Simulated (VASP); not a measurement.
# Si3N in VASP: notebook

The runs below take Si3N through single point, with PBE+D3(BJ).

Everything below comes from runs of VASP 6.6.1. Logs are shortened: lines on timing, memory, paths and dates and some standing lists are left out, and cuts for length are marked.

### Step 1. The cell of the first run

The cell holds a slab with vacuum, 8 atoms: a = 3.833 Å, b = 5.421 Å, c = 22.488 Å, α = 90.00°, β = 90.00°, γ = 90.00°.

### Step 2. Single point, PBE+D3(BJ)

Contents of INCAR:

```
PREC = Accurate ; ENCUT = 1000
EDIFF = 1E-6 ; ISMEAR = 0
SIGMA = 0.05 ; LREAL = F
LASPH = T ; NELM = 120
ALGO = Normal ; ISIF = 2
LWAVE = F ; LCHARG = F
LDIPOL = T ; IDIPOL = 3
DIPOL = 0.5 0.5 0.328 ; GGA = PE
IVDW = 12 ; NBANDS = 27
GGA_COMPAT = F ; NELMDL = -8
```

Contents of KPOINTS:

```
Automatic mesh
0
Gamma
  7 5 1
```

Contents of POSCAR:

```
Si3N
1.0
    3.8333442755      0.0000000000      0.0000000000
    0.0000000000      5.4211674636      0.0000000000
    0.0000000000      0.0000000000     22.4877586337
Si N
6 2
Direct
    0.5000000000      0.0000000000      0.1778745523
    0.0000000000      0.2500000000      0.1778745523
    0.0000000000      0.5038839981      0.2608672216
    0.5000000000      0.7461160019      0.2608672216
    0.5000000000      0.0086033066      0.3418641564
    0.0000000000      0.2413966934      0.3418641564
    0.5000000000      0.5086033066      0.5063981173
    0.5000000000      0.5086033066      0.5553136192
```

Potentials or basis: VASP PAW PBE potentials, release 64 (Si, N_h).

Run with:

```console
> cat potpaw_PBE.64/Si/POTCAR potpaw_PBE.64/N_h/POTCAR > POTCAR
> mpirun -np 1 vasp_std > vasp.out
```

OUTCAR:

```text
PREC = Accurate
   ENCUT = 1000
   EDIFF = 1E-6
   ISMEAR = 0
   LREAL = F
   LASPH = T
   NELM = 120
   ISIF = 2
   GGA = PE
   IVDW = 12
   NELMDL = -8
 IVDW          = 12

 ion  position               nearest neighbor table
   1  0.500  0.000  0.178-   4 2.32   2 2.35   2 2.35
   2  0.000  0.250  0.178-   3 2.32   1 2.35   1 2.35
   3  0.000  0.504  0.261-   6 2.31   2 2.32   4 2.32   4 2.32
   4  0.500  0.746  0.261-   5 2.31   1 2.32   3 2.32   3 2.32
   5  0.500  0.009  0.342-   6 2.29   6 2.29   4 2.31
   6  0.000  0.241  0.342-   5 2.29   5 2.29   3 2.31
   7  0.500  0.509  0.506-   8 1.10
   8  0.500  0.509  0.555-   7 1.10

  LATTYP: Found a simple orthorhombic cell.
 ALAT       =     3.8333442755
 B/A-ratio  =     1.4142135624
 C/A-ratio  =     5.8663550721

  Lattice vectors:

 A1 = (   3.8333442755,   0.0000000000,   0.0000000000)
 A2 = (   0.0000000000,   5.4211674636,   0.0000000000)
 A3 = (   0.0000000000,   0.0000000000,  22.4877586337)

Analysis of symmetry for initial positions (statically):
=====================================================================
 Subroutine PRICEL returns:
 Original cell was already a primitive cell.

 Routine SETGRP: Setting up the symmetry group for a
 simple orthorhombic supercell.

 Subroutine GETGRP returns: Found  2 space group operations
 (whereof  2 operations were pure point group operations)
 out of a pool of  8 trial point group operations.

The static configuration has the point symmetry C_1h.

Analysis of symmetry for dynamics (positions and initial velocities):
=====================================================================
 Subroutine PRICEL returns:
 Original cell was already a primitive cell.

 Routine SETGRP: Setting up the symmetry group for a
 simple orthorhombic supercell.

 Subroutine GETGRP returns: Found  2 space group operations
 (whereof  2 operations were pure point group operations)
 out of a pool of  8 trial point group operations.

The dynamic configuration has the point symmetry C_1h.

 Subroutine INISYM returns: Found  2 space group operations
 (whereof  2 operations are pure point group operations),
 and found     1 'primitive' translations

----------------------------------------------------------------------------------------

                                     Primitive cell

  volume of cell :     467.3226

[... 98 lines left out ...]
   NELECT =      34.0000    total number of electrons
   NUPDOWN=      -1.0000    fix difference up-down
   EMIN   =  10.00;   EMAX   =-10.00  energy-range for DOS
   EFERMI =   0.00;   METHOD = LEGACY
   ISMEAR =     0;   SIGMA  =   0.05  broadening in eV -4-tet -1-fermi 0-gaus
   EFERMI_NEDOS =   21; number of points for ismear=-14 and -15
   IALGO  =     38    algorithm
   IMIX   =      4    mixing-type and parameters
     AMIX     =   0.40;   BMIX     =  1.00
     AMIX_MAG =   1.60;   BMIX_MAG =  1.00
  volume/ion in A,a.u.               =      58.42       394.21
  Fermi-wavevector in a.u.,A,eV,Ry     =   0.683432  1.291500  6.355006  0.467080
  Thomas-Fermi vector in A             =   1.762794
   LORBIT       =      0    0 simple, 1 ext, 2 COOP (PROOUT), +10 PAW based schemes
   GGA     = PE    functional components
   LHFCALC =     F    Hartree Fock is set to
   AEXX    =    0.0000 exact exchange contribution
   IVDW    =    12    specifies the selected vdW correction
   LEPSILON=     F    determine dielectric tensor
   LRPA    =     F    only Hartree local field effects (RPA)
 non-spin polarized calculation
 Gauss-broadening in eV      SIGMA  =   0.05
  energy-cutoff  :     1000.00
  volume of cell :      467.32
 maximum number of plane-waves:     33592
 NGX is ok and might be reduce to    40

 dipolmoment           0.000000      0.000000     -0.000927 electrons x Angstroem

 number of electron      34.0000000 magnetization

 dipolmoment           0.000000      0.000000      0.000041 electrons x Angstroem

 Free energy of the ion-electron system (eV)
  ---------------------------------------------------
  ext. energy  EPLUGINS =         0.00000000
  ---------------------------------------------------
  free energy    TOTEN  =       -45.21480696 eV

  energy without entropy =      -45.20808604  energy(sigma->0) =      -45.21144650

 E-fermi :  -1.7156     XC(G=0):  -3.8764

 val. band max:       -1.7348294386   @ k =   0.2857   0.2000   0.0000
 cond. band min:      -1.7012829078   @ k =   0.2857   0.4000   0.0000
 fundamental gap:      0.0335465308
 Fermi energy:        -1.7155919944

 k-point     1 :       0.0000    0.0000    0.0000
  band No.  band energies     occupation
      1     -25.3333      2.00000
      2     -13.1280      2.00000
      3     -11.2760      2.00000
      4     -10.6368      2.00000
      5      -9.8244      2.00000
      6      -8.7896      2.00000
[... 349 lines left out ...]
     26       2.7280      0.00000
     27       3.2109      0.00000

------------------------ aborting loop because EDIFF is reached ----------------------------------------

 vacuum level on the upper side and lower side of the slab       (xc-potential included)        -0.105        -0.099

 Edisp (eV)   -1.60265

 E8    (eV) :    -0.6816

  FORCE on cell =-STRESS in cart. coord.  units (eV):
  Direction    XX          YY          ZZ          XY          YZ          ZX
  --------------------------------------------------------------------------------------
  -------------------------------------------------------------------------------------
  Total       0.17217     0.20471     0.69167     0.00000    -0.01449     0.00000
  in kB       0.59027     0.70184     2.37134     0.00000    -0.04968     0.00000
  external pressure =        1.22 kB  Pullay stress =        0.00 kB

 VOLUME and BASIS-vectors are now :
 -----------------------------------------------------------------------------
  energy-cutoff  :     1000.00
  volume of cell :      467.32
      direct lattice vectors                 reciprocal lattice vectors
     3.833344276  0.000000000  0.000000000     0.260868821  0.000000000  0.000000000
     0.000000000  5.421167464  0.000000000     0.000000000  0.184462112  0.000000000
     0.000000000  0.000000000 22.487758634     0.000000000  0.000000000  0.044468638

 POSITION                                       TOTAL-FORCE (eV/Angst)
 -----------------------------------------------------------------------------------
      1.91667      0.00000      4.00000         0.000000      0.554525     -0.056378
      0.00000      1.35529      4.00000         0.000000     -0.554834     -0.053443
      0.00000      2.73164      5.86632         0.000000     -0.078262      0.001099
      1.91667      4.04482      5.86632         0.000000      0.082772      0.003326
      1.91667      0.04664      7.68776         0.000000      0.006379      0.072387
      0.00000      1.30865      7.68776         0.000000     -0.008395      0.066882
      1.91667      2.75722     11.38776         0.000000     -0.002718     -0.437773
      1.91667      2.75722     12.48776         0.000000      0.000534      0.403900
 -----------------------------------------------------------------------------------
    total drift:                                0.000000      0.000026      0.000132

  FREE ENERGIE OF THE ION-ELECTRON SYSTEM (eV)
  ---------------------------------------------------
  free  energy   TOTEN  =       -46.8174541839 eV

  energy  without entropy=      -46.8107332614  energy(sigma->0) =      -46.81409372

 vacuum level on the upper side and lower side of the slab         3.115         3.115
```

Run time: 24 min. Hardware: 1 thread of AMD EPYC, shared host; peak memory 1.1 GiB.

What came out:

```yaml
Free_energy: -46.8175 eV
Largest_force: 0.557 eV/Å
Band_gap_on_the_k_mesh: zero (bands 17 and 18 overlap by 0.28 eV)
Dispersion_energy_per_atom: -0.200 eV
```

Forces in eV/Å, atoms in the order of the input:
```
Si   0.000  0.555 -0.056
Si   0.000 -0.555 -0.053
Si   0.000 -0.078  0.001
Si   0.000  0.083  0.003
Si   0.000  0.006  0.072
Si   0.000 -0.008  0.067
N    0.000 -0.003 -0.438
N    0.000  0.001  0.404
```

### Step 3. Single point, PBE+D3(BJ)

Contents of INCAR:

```
ALGO = Normal ; DIPOL = 0.5 0.5 0.328
EDIFF = 1E-6 ; ENCUT = 1000
GGA = PE ; GGA_COMPAT = False
IDIPOL = 3 ; ISIF = 2
ISMEAR = 0 ; IVDW = 12
LASPH = True ; LCHARG = True
LDIPOL = True ; LELF = True
LREAL = False ; LVACPOTAV = True
LVHAR = True ; LWAVE = False
NBANDS = 27 ; NELM = 120
NELMDL = -8 ; PREC = Accurate
SIGMA = 0.05
```

Contents of KPOINTS:

```
k-points
0
Gamma
  7 5 1
```

POSCAR: that of step 2 with these lines changed.

```diff
@@ -14,3 +14,3 @@
     0.0000000000      0.2413966934      0.3418641564
-    0.5000000000      0.5086033066      0.5063981173
-    0.5000000000      0.5086033066      0.5553136192
+    1.0000000000      0.3419366399      0.5063981173
+    1.0000000000      0.3419366399      0.5553136192
```

Potentials or basis: VASP PAW PBE potentials, release 64 (Si, N_h).

Run with:

```console
> cat potpaw_PBE.64/Si/POTCAR potpaw_PBE.64/N_h/POTCAR > POTCAR
> mpirun -np 1 vasp_std > vasp.out
```

Wall time 40 min (1 thread of AMD EPYC, shared host); peak memory 1.1 GiB.

Results (log left out):

```yaml
Free_energy: -46.8102 eV
Largest_force: 0.560 eV/Å
Band_gap_on_the_k_mesh: zero (bands 17 and 18 overlap by 0.28 eV)
Dispersion_energy_per_atom: -0.201 eV
```

Forces in eV/Å, atoms in the order of the input:
```
Si   0.000  0.558 -0.051
Si   0.000 -0.556 -0.052
Si   0.000 -0.082  0.000
Si   0.000  0.092 -0.002
Si   0.000 -0.007  0.086
Si   0.000 -0.006  0.017
N    0.000  0.002 -0.396
N    0.000 -0.001  0.397
```

Levels at points of the mesh, in eV from the Fermi level:
```
           k point  band 15  band 16  band 17  band 18  band 19  band 20
(0.00, 0.00, 0.00)    -0.71    -0.41    -0.31     0.26     1.18     2.09
```

### Step 4. Single point, PBE+D3(BJ)

Contents of INCAR:

```
SYSTEM = Si3N
PREC     = Accurate       ! precision mode
ENCUT    = 1000           ! plane-wave cutoff, eV
EDIFF    = 1E-6           ! SCF threshold, eV
ISMEAR   = 0              ! smearing method
SIGMA    = 0.05           ! smearing width, eV
LREAL    = .FALSE.        ! projectors in reciprocal space
LASPH    = .TRUE.         ! aspherical terms in the spheres
NELM     = 120            ! most SCF steps
ALGO     = Normal         ! electronic algorithm
ISIF     = 2              ! what is computed and relaxed
LWAVE    = .FALSE.        ! write WAVECAR
LCHARG   = .FALSE.        ! write CHGCAR
LDIPOL   = .TRUE.       
IDIPOL   = 3            
DIPOL    = 0.5 0.5 0.328
GGA      = PE             ! functional
IVDW     = 12             ! dispersion correction
NBANDS   = 27             ! bands
GGA_COMPAT= .FALSE.      
NELMDL   = -8
```

Contents of KPOINTS:

```
Automatic mesh
0
G
  7 5 1
  0 0 0
```

POSCAR: that of step 3 with these lines changed.

```diff
@@ -14,3 +14,3 @@
     0.0000000000      0.2413966934      0.3418641564
-    1.0000000000      0.3419366399      0.5063981173
-    1.0000000000      0.3419366399      0.5553136192
+    0.5000000000      0.6752699732      0.5063981173
+    0.5000000000      0.6752699732      0.5553136192
```

Run with:

```console
> cat potpaw_PBE.64/Si/POTCAR potpaw_PBE.64/N_h/POTCAR > POTCAR
> mpirun -np 1 vasp_std > vasp.out
```

It took 13 min on 1 thread of Intel Xeon 6975P-C (Granite Rapids), shared host; peak memory 1.1 GiB.

The run converged. Its results:

* Free energy: -46.8147 eV
* Largest force: 0.557 eV/Å
* Band gap on the k mesh: zero (bands 17 and 18 overlap by 0.28 eV)
* Dispersion energy per atom: -0.200 eV

Forces in eV/Å, atoms in the order of the input:
```
Si   0.000  0.554 -0.056
Si   0.000 -0.555 -0.054
Si   0.000 -0.082  0.002
Si   0.000  0.079  0.005
Si   0.000  0.011  0.055
Si   0.000 -0.004  0.077
N    0.000 -0.007 -0.430
N    0.000  0.003  0.403
```

Levels at points of the mesh, in eV from the Fermi level:
```
           k point  band 15  band 16  band 17  band 18  band 19  band 20
(0.00, 0.00, 0.00)    -0.71    -0.41    -0.30     0.27     1.19     2.07
```

### Step 5. Overview

| cell | gap on the mesh (eV) | largest force (eV/Å) |
| --- | --- | --- |
| as given, atomic positions A | none | 0.56 |
| as given, atomic positions B | none | 0.56 |
| as given, atomic positions C | none | 0.56 |

Alike in all rows: task single point; level PBE+D3(BJ); potentials or basis VASP PAW PBE potentials, release 64 (Si, N_h); no spin polarisation; k mesh 7 × 5 × 1; cutoff (eV) 1000; smearing gaussian 0.05 eV.

Absolute energies hang on the potentials; compare differences alone.

The gap in the log of VASP goes by the Fermi energy; the results here count the filled bands.